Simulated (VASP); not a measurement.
# Ta (R-3m) in VASP: further runs, part 2 of 2

VASP 6.6.1.

### Step 5. Single point, LDA

INCAR

```
ALGO = Fast
EDIFF = 1E-6
ENCUT = 520
GGA = CA
ISIF = 2
ISMEAR = 0
LASPH = T
LCHARG = F
LREAL = F
LWAVE = F
NBANDS = 12
NELM = 60
PREC = Accurate
SIGMA = 0.15
```

KPOINTS

```
k-points
0
Gamma
  22 22 22
```

POSCAR

```
Ta
1.0
   -2.2188501153      1.6967677352      1.6967677352
    1.6967677352     -2.2188501153      1.6967677352
    1.6967677352      1.6967677352     -2.2188501153
Ta
1
Direct
    0.0000000000      0.0000000000      0.0000000000
```

Potentials or basis: VASP PAW LDA potentials, release 64 (Ta_pv).

Run with:

```sh
$ cat potpaw_LDA.64/Ta_pv/POTCAR > POTCAR
$ mpirun -np 1 vasp_std > vasp.out
```

OUTCAR:

```text
EDIFF = 1E-6
   ENCUT = 520
   GGA = CA
   ISIF = 2
   ISMEAR = 0
   LASPH = T
   LREAL = F
   NELM = 60
   PREC = Accurate

 ion  position               nearest neighbor table
   1  0.000  0.000  0.000-

  LATTYP: Found a trigonal (rhomboedric) cell.
 ALAT       =     3.2682315292
 COS(alpha) =    -0.4354066986

  Lattice vectors:

 A1 = (  -2.2188501153,   1.6967677352,   1.6967677352)
 A2 = (   1.6967677352,  -2.2188501153,   1.6967677352)
[... 539 lines left out ...]
     11      18.9592      0.00000
     12      22.3379      0.00000

 [... further k-points ...]

------------------------ aborting loop because EDIFF is reached ----------------------------------------

  FORCE on cell =-STRESS in cart. coord.  units (eV):
  Direction    XX          YY          ZZ          XY          YZ          ZX
  --------------------------------------------------------------------------------------
  -------------------------------------------------------------------------------------
  Total        6.8049964      6.8049964      6.8049964     10.0331518     10.0331518     10.0331518
  in kB      605.3636304    605.3636304    605.3636304    892.5361451    892.5361451    892.5361451
  external PRESSURE =     605.3636304 kB  Pullay stress =       0.0000000 kB

 VOLUME and BASIS-vectors are now :
 -----------------------------------------------------------------------------
  energy-cutoff  :      520.00
  volume of cell :       18.01
      direct lattice vectors                 reciprocal lattice vectors
    -2.218850115  1.696767735  1.696767735     0.113505572  0.368893110  0.368893110
     1.696767735 -2.218850115  1.696767735     0.368893110  0.113505572  0.368893110
     1.696767735  1.696767735 -2.218850115     0.368893110  0.368893110  0.113505572

 POSITION                                       TOTAL-FORCE (eV/Angst)
 -----------------------------------------------------------------------------------
      0.00000      0.00000      0.00000         0.000000      0.000000      0.000000
 -----------------------------------------------------------------------------------
    total drift:                               -0.000000      0.000000     -0.000000

  FREE ENERGIE OF THE ION-ELECTRON SYSTEM (eV)
  ---------------------------------------------------
  free  energy   TOTEN  =        -9.6132903685 eV

  energy  without entropy=       -9.6075247966  energy(sigma->0) =       -9.61040758
```

OSZICAR:

```text
N       E                     dE             d eps       ncg     rms          rms(c)
DAV:   1     0.679818764429E+02    0.67982E+02   -0.61632E+03 24692   0.876E+02
DAV:   2    -0.874268712513E+01   -0.76725E+02   -0.74250E+02 28056   0.251E+02
DAV:   3    -0.996954687849E+01   -0.12269E+01   -0.12178E+01 28096   0.299E+01
DAV:   4    -0.997280670752E+01   -0.32598E-02   -0.32594E-02 26448   0.175E+00
DAV:   5    -0.997281816526E+01   -0.11458E-04   -0.11458E-04 27808   0.989E-02    0.218E+01
RMM:   6    -0.972092212973E+01    0.25190E+00   -0.63039E-02 26906   0.220E+00    0.125E+01
RMM:   7    -0.961375045702E+01    0.10717E+00   -0.12427E-01 29992   0.306E+00    0.736E-01
RMM:   8    -0.961323560741E+01    0.51485E-03   -0.43538E-03 28806   0.662E-01    0.137E-01
RMM:   9    -0.961328935565E+01   -0.53748E-04   -0.48564E-04 30654   0.203E-01    0.226E-02
RMM:  10    -0.961329024617E+01   -0.89052E-06   -0.50106E-05 29967   0.684E-02    0.185E-02
RMM:  11    -0.961329036853E+01   -0.12237E-06   -0.87093E-06 27721   0.284E-02
   1 F= -.96132904E+01 E0= -.96104076E+01  d E =-.576557E-02
```

Wall time 56 s (1 thread of Intel Xeon 6975P-C (Granite Rapids), shared host); peak memory 0.3 GiB.

What came out:

```
Free energy            : -9.6133 eV
Pressure               : 60.5 GPa
Band gap on the k mesh : zero (an odd number of electrons rules out a gap without spin polarisation)
```

Levels at points of the mesh, in eV from the Fermi level:
```
           k point  band 2  band 3  band 4  band 5  band 6  band 7  band 8  band 9
(0.00, 0.00, 0.00)  -34.47  -29.59   -7.74   -4.26   -1.19   -1.19    9.72   10.58
(0.50, 0.00, 0.00)  -33.09  -32.97   -5.27   -3.87    2.83    2.93    4.92    6.01
(0.50, 0.50, 0.00)  -34.58  -29.60   -4.86   -4.36   -0.54    3.02    4.99    9.51
(0.50, 0.50, 0.50)  -33.14  -33.14   -5.38   -5.38    4.34    4.34    8.42    8.91
```

Caveat: atoms lie so close that the PAW spheres overlap strongly, which falsifies energies and pressures; the cell stands under pressure; spin-orbit coupling is left out, which moves the levels of the heavy elements.

### Step 6. Single point, LDA

INCAR

```
SYSTEM = Ta
ALGO = Fast
EDIFF = 1E-6
ENCUT = 520
GGA = CA
ISIF = 2
ISMEAR = 0
LASPH = .True.
LCHARG = .False.
LREAL = .False.
LWAVE = .False.
NBANDS = 12
NELM = 80
PREC = Accurate
SIGMA = 0.15
```

KPOINTS

```
k-points
0
Gamma
  22 22 22
  0 0 0
```

POSCAR

```
Ta
1.0
   -1.0607450041      1.7064158762      1.7064158762
    1.7064158762     -1.0607450041      1.7064158762
    1.7064158762      1.7064158762     -1.0607450041
Ta
1
Direct
    0.0000000000      0.0000000000      0.0000000000
```

Potentials or basis: VASP PAW LDA potentials, release 64 (Ta_pv).

Run with:

```sh
$ cat potpaw_LDA.64/Ta_pv/POTCAR > POTCAR
$ mpirun -np 1 vasp_std > vasp.out
```

OUTCAR:

```text
SYSTEM = Ta
   EDIFF = 1E-6
   ENCUT = 520
   GGA = CA
   ISIF = 2
   ISMEAR = 0
   LASPH = .True.
   LREAL = .False.
   NELM = 80
   PREC = Accurate

 ion  position               nearest neighbor table
   1  0.000  0.000  0.000-

  LATTYP: Found a trigonal (rhomboedric) cell.
 ALAT       =     2.6360747806
 COS(alpha) =    -0.1019283746

  Lattice vectors:

 A1 = (  -1.0607450041,   1.7064158762,   1.7064158762)
[... 540 lines left out ...]
     11      19.1878      0.00000
     12      20.5189      0.00000

 [... further k-points ...]

------------------------ aborting loop because EDIFF is reached ----------------------------------------

  FORCE on cell =-STRESS in cart. coord.  units (eV):
  Direction    XX          YY          ZZ          XY          YZ          ZX
  --------------------------------------------------------------------------------------
  -------------------------------------------------------------------------------------
  Total        1.1628417      1.1628417      1.1628417     -1.1063176     -1.1063176     -1.1063176
  in kB      103.4448876    103.4448876    103.4448876    -98.4165724    -98.4165724    -98.4165724
  external PRESSURE =     103.4448876 kB  Pullay stress =       0.0000000 kB

 VOLUME and BASIS-vectors are now :
 -----------------------------------------------------------------------------
  energy-cutoff  :      520.00
  volume of cell :       18.01
      direct lattice vectors                 reciprocal lattice vectors
    -1.060745004  1.706415876  1.706415876    -0.099202690  0.262178539  0.262178539
     1.706415876 -1.060745004  1.706415876     0.262178539 -0.099202690  0.262178539
     1.706415876  1.706415876 -1.060745004     0.262178539  0.262178539 -0.099202690

 POSITION                                       TOTAL-FORCE (eV/Angst)
 -----------------------------------------------------------------------------------
      0.00000      0.00000      0.00000         0.000000      0.000000     -0.000000
 -----------------------------------------------------------------------------------
    total drift:                                0.000000     -0.000000      0.000000

  FREE ENERGIE OF THE ION-ELECTRON SYSTEM (eV)
  ---------------------------------------------------
  free  energy   TOTEN  =       -11.8489457938 eV

  energy  without entropy=      -11.8399520279  energy(sigma->0) =      -11.84444891
```

stdout:

```text
POSCAR found type information on POSCAR Ta
 POSCAR found :  1 types and       1 ions
 scaLAPACK will be used
 LDA part: xc-table for (Slater(with rela. corr.)+CA(PZ))
 , standard interpolation
 POSCAR, INCAR and KPOINTS ok, starting setup
 FFT: planning ... GRIDC
 FFT: planning ... GRID_SOFT
 FFT: planning ... GRID
 WAVECAR not read
 entering main loop
WARNING in EDDRMM: call to ZHEGV failed, returncode =   8  4     12
```

It took 53 s on 1 thread of Intel Xeon 6975P-C (Granite Rapids), shared host; peak memory 0.3 GiB.

What came out:

| Item | Value |
| --- | --- |
| Free energy | -11.8489 eV |
| Pressure | 10.3 GPa |
| Band gap on the k mesh | zero (an odd number of electrons rules out a gap without spin polarisation) |

Stress tensor (GPa, compression positive):
```
10.34 -9.84 -9.84
-9.84 10.34 -9.84
-9.84 -9.84 10.34
```

Caveat: the cell stands under pressure; spin-orbit coupling is left out, which moves the levels of the heavy elements.

### Step 7. Overview

```tsv
cell	further INCAR settings	gap on the mesh (eV)	pressure (GPa)
a = 3.450 Å, angles 117.0°, 1 atom	ALGO = Fast; EDIFF = 1e-06; NBANDS = 12	none	158.3
a = 3.116 Å, angles 114.3°, 1 atom	ALGO = Fast; EDIFF = 1e-07; NBANDS = 12	none	15.4
a = 2.687 Å, angles 101.6°, 1 atom	ALGO = Fast; EDIFF = 1e-06; NBANDS = 12	none	1.9
a = 3.268 Å, angles 115.8°, 1 atom	ALGO = Fast; EDIFF = 1e-06; NBANDS = 12	none	60.5
a = 2.636 Å, angles 95.9°, 1 atom	ALGO = Fast; EDIFF = 1e-06; NBANDS = 12	none	10.3
```

Alike in all rows: task single point; level LDA; potentials or basis VASP PAW LDA potentials, release 64 (Ta_pv); no spin polarisation; k mesh 22 × 22 × 22; cutoff (eV) 520; smearing gaussian 0.15 eV.

Caveats: spin-orbit coupling is left out, which moves the levels of the heavy elements; the cell stands under pressure (at least some runs); atoms lie so close that the PAW spheres overlap strongly, which falsifies energies and pressures (at least some runs).

Absolute energies hang on the potentials; compare differences alone.
